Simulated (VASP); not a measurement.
A run of VASP 6.6.1:

The input INCAR:

```
PREC = Accurate ; ENCUT = 520
EDIFF = 1E-6 ; ISMEAR = -1
SIGMA = 0.05 ; LREAL = F
LASPH = T ; NELM = 150
ALGO = Normal ; ISIF = 2
LWAVE = F ; LCHARG = T
ISPIN = 2 ; MAGMOM = 4.5 0
LORBIT = 11 ; LMAXMIX = 4
GGA = PE ; LELF = T
LVHAR = T ; NBANDS = 20
```

Contents of KPOINTS:

```
regular mesh
0
Gamma
  8 8 6
```

File POSCAR:

```
FePt
1.0
    2.7415369495      0.0000000000      0.0000000000
    0.0000000000      2.7415369495      0.0000000000
    0.0000000000      0.0000000000      3.7446364796
Fe Pt
1 1
Direct
    0.0000000000      0.0000000000      0.0000000000
    0.5000000000      0.5000000000      0.5000000000
```

Potentials or basis: VASP PAW PBE potentials, release 64 (Fe, Pt).

Launch:

```console
$ cat potpaw_PBE.64/Fe/POTCAR potpaw_PBE.64/Pt/POTCAR > POTCAR
$ mpirun -np 1 vasp_std > vasp.out
```

Hardware: 1 thread of Intel(R) Xeon(R) Processor (Emerald Rapids), with other jobs on the host.

Q: How long does it take, and how much memory?

A: Run time: 66 s on 1 thread of Intel(R) Xeon(R) Processor (Emerald Rapids), on a shared host, peak memory 0.18 GiB. Counts: scf iterations 15, k points 60.
